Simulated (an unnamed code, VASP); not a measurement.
**Fe3N: VASP beside the unnamed code**

```
Fe N
1.0
     4.78900    0.00000    0.00000
    -2.39450    4.14740    0.00000
     0.00000    0.00000    4.41000
Fe N
6 2
Cartesian
  0.7981 1.3823 0.0000
  3.1928 0.0000 0.0000
  -1.5964 2.7651 0.0000
  1.5964 2.7651 2.2050
  -0.7981 1.3823 2.2050
  1.5962 0.0000 2.2050
  0.0000 2.7649 1.1025
  2.3945 1.3825 3.3075
```

Alike in both runs: task single point; functional LDA; k mesh 5 × 5 × 5; occupations gaussian, width 0.03 eV; collinear spin; Hubbard terms Fe d U = 4.9 eV.

```csv
,VASP,unnamed code
version,VASP 6.6.1,unnamed code
potentials or method,"VASP PAW LDA potentials, release 64 (Fe, N)","PAW, plane waves, scalar-relativistic"
plane-wave cutoff (eV),520,420
valence electrons in the cell,58,106
```

|  | VASP | unnamed code | unnamed code less VASP |
| --- | --- | --- | --- |
| pressure (GPa) | -1.6 | 9.0 | +10.64 |
| traceless stress, the component that is largest in VASP (GPa) | 4.07 | 0.46 | -3.602 |
| rms of the force components (eV/Å) | 0.490 | 0.212 | -0.2776 |
| net moment per atom (μB) | 2.34 | 2.27 | -0.072 |
| size of the moment on the site where the two differ most (μB) | 3.21 | 2.77 | -0.437 |

LDA's correlation is that of Perdew and Zunger in VASP and of Perdew and Wang (1992) in the unnamed code. Site moments also hang on the region over which each program counts them. The programs project onto different local orbitals, so the same U acts differently, and such runs can settle in different states. Atom by atom the forces differ by 0.278 eV/Å (rms over components). VASP's potentials hold 58 valence electrons a cell and the unnamed code's 106, so a difference there can come from the potentials and not from the codes. The unnamed code's warnings: filled band counts differ across k points, no starting moments.
